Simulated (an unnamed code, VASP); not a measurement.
**One calculation of WC, two programs**

```xyz
2
Lattice="2.7258 0.0000 0.0000 0.0000 2.7258 0.0000 0.0000 0.0000 2.7258" Properties=species:S:1:pos:R:3 pbc="T T T"
W     1.3629    1.3629    1.3629
C     0.0000    0.0000    0.0000
```

Change from the starting cell: species swapped into the CuPd type (Pm-3m, No. 221).

Alike in both runs: functional PBE; k mesh 20 × 20 × 20; occupations gaussian, width 0.1 eV; no spin polarisation.

The unnamed code relaxed the structure, and its values are those at the end. VASP's run is a single point on that final structure, the one shown.

```csv
,VASP,unnamed code
version,VASP 6.6.1,unnamed code
potentials or method,"VASP PAW PBE potentials, release 64 (W_sv, C_h)","scalar-relativistic, plane waves, PAW"
plane-wave cutoff (eV),1300,420
valence electrons in the cell,18,18
```

|  | VASP | unnamed code | unnamed code less VASP |
| --- | --- | --- | --- |
| gap on the k mesh at the Fermi level (eV) | none | none | - |
| pressure (GPa) | 1.3 | 0.0 | -1.26 |

A gap of «none» marks a metal or a gap that the smearing closes. The functional is the same, so the differences come from potentials, cutoffs and numerics.

Neither program's run includes spin-orbit coupling.

Time and hardware:

- unnamed code: 14 s of wall time on 1 thread of an Intel Xeon Platinum 8488C (Sapphire Rapids), started by `dft run input.yaml --threads 1 --pin off --max-ram 2560MiB --backend cpu --events-out ev --progress --plain --runs-dir out`.

Each run was timed once on a shared host, so it is rough. The unnamed code's time covers its whole relaxation, of 4 steps. The unnamed code was a development build. These times show the scale of the cost.
